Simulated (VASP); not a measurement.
Runs of VASP 6.6.1 on Cr. The structure is that of space group Im-3m (No. 229), or close to it. The cells are those of the table. 

| cell | gap on the mesh (eV) | pressure (GPa) |
| --- | --- | --- |
| a = 2.499 Å, angles 109.5°, 1 atom | none | -14.1 |
| a = 2.425 Å, angles 109.5°, 1 atom | none | (a) |
| a = 2.475 Å, angles 109.5°, 1 atom | none | -7.3 |
| a = 2.399 Å, angles 109.5°, 1 atom | none | (b) |
| a = 2.450 Å, angles 109.5°, 1 atom | none | 0.5 |

Alike in all rows: task single point; level r2SCAN; potentials or basis VASP PAW PBE potentials, release 64 (Cr_pv); no spin polarisation; k mesh 17 × 17 × 17; cutoff (eV) 550; smearing fermi-dirac 0.1 eV.

**Question.** Estimate the missing entries.

**Answer.** (a) 9.9; (b) 20.8.

Caveats: the PAW data sets were made with another functional, which shifts forces and pressure a little; the run has no spin polarisation.

A gap of «none» marks levels without a gap at the run's occupations.

Run times: 5 timed runs behind this (r2SCAN single point) took 86 s to 2.5 min of wall time each (median 2.1 min), on one MPI rank of Intel Xeon 8259CL. Launch command: `mpirun -np 1 vasp_std > vasp.out`. The hosts were shared with other jobs, which can slow a run.
